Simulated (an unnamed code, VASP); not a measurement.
# One calculation of Be3BiSb, two programs

Contents of INCAR:

```
SYSTEM = Be3BiSb
ALGO = Normal
EDIFF = 1E-6
ENCUT = 600
GGA = PS
GGA_COMPAT = .FALSE.
ISIF = 2
ISMEAR = 0
LASPH = .TRUE.
LCHARG = .TRUE.
LELF = .TRUE.
LREAL = .FALSE.
LVHAR = .TRUE.
LWAVE = .FALSE.
NBANDS = 21
NELM = 120
PREC = Accurate
SIGMA = 0.05
```

KPOINTS

```
k-points
0
G
  4 4 4
  0 0 0
```

Contents of POSCAR:

```
Be3BiSb
1.0
    4.6540788475      0.0000000000      0.0000000000
    0.0000000000      4.6540788475      0.0000000000
    0.0000000000      0.0000000000      4.6540788475
Bi Sb Be
1 1 3
Direct
    0.0000000000      0.0000000000      0.0000000000
    0.5000000000      0.5000000000      0.5000000000
    0.5000000000      0.5000000000      0.0000000000
    0.5000000000      0.0000000000      0.5000000000
    0.0000000000      0.5000000000      0.5000000000
```

Input for the unnamed code:

```yaml
crystal:
  lattice:
    - [4.6540788475, 0.0, 0.0]
    - [0.0, 4.6540788475, 0.0]
    - [0.0, 0.0, 4.6540788475]
  atoms:
    - { symbol: Bi, position: [0.0, 0.0, 0.0] }
    - { symbol: Sb, position: [0.5, 0.5, 0.5] }
    - { symbol: Be, position: [0.5, 0.5, 0.0] }
    - { symbol: Be, position: [0.5, 0.0, 0.5] }
    - { symbol: Be, position: [0.0, 0.5, 0.5] }
basis:
  ecutwfc: 420
kpoints:
  mp_grid: { grid: [4, 4, 4] }
hamiltonian:
  xc: pbesol
scf:
  occupations: { method: gaussian, width: 0.05 }
output:
  forces: true
  stress: true
  eigenvalues: true
```

Alike in both runs: task single point; functional PBEsol; k mesh 4 × 4 × 4; occupations gaussian, width 0.05 eV; no spin polarisation.

```csv
,VASP,unnamed code
version,VASP 6.6.1,unnamed code
potentials or method,"VASP PAW PBE potentials, release 64 (Bi_d, Sb, Be)","scalar-relativistic, plane waves, PAW"
plane-wave cutoff (eV),600,420
valence electrons in the cell,26,36
```

|  | VASP | unnamed code | unnamed code less VASP |
| --- | --- | --- | --- |
| gap on the k mesh at the Fermi level (eV) | none | none | - |
| pressure (GPa) | 0.6 | 0.1 | -0.44 |

VASP's potentials were made for PBE, not for PBEsol. A gap of «none» marks a metal or a gap that the smearing closes. VASP's potentials hold 26 valence electrons a cell and the unnamed code's 36, so a difference there can come from the potentials and not from the codes.

Spin-orbit coupling is off throughout.

Cost of the runs:

|  | unnamed code | VASP |
| --- | --- | --- |
| wall time | 3.8 s | not given |
| run on | 1 thread | 1 core |
| processor | Arm Neoverse N1 | Intel Xeon 8259CL |
| launch command | `dft run input.yaml --threads 1 --pin off --max-ram 1228MiB --backend cpu --events-out ev --progress --plain --runs-dir out` | `mpirun -np 1 vasp_std > vasp.out` |

Each run was timed once on a host shared with other jobs, which can slow it. A run may also have computed things that aren't shown. The unnamed code was a development build. These times show the scale of the cost.
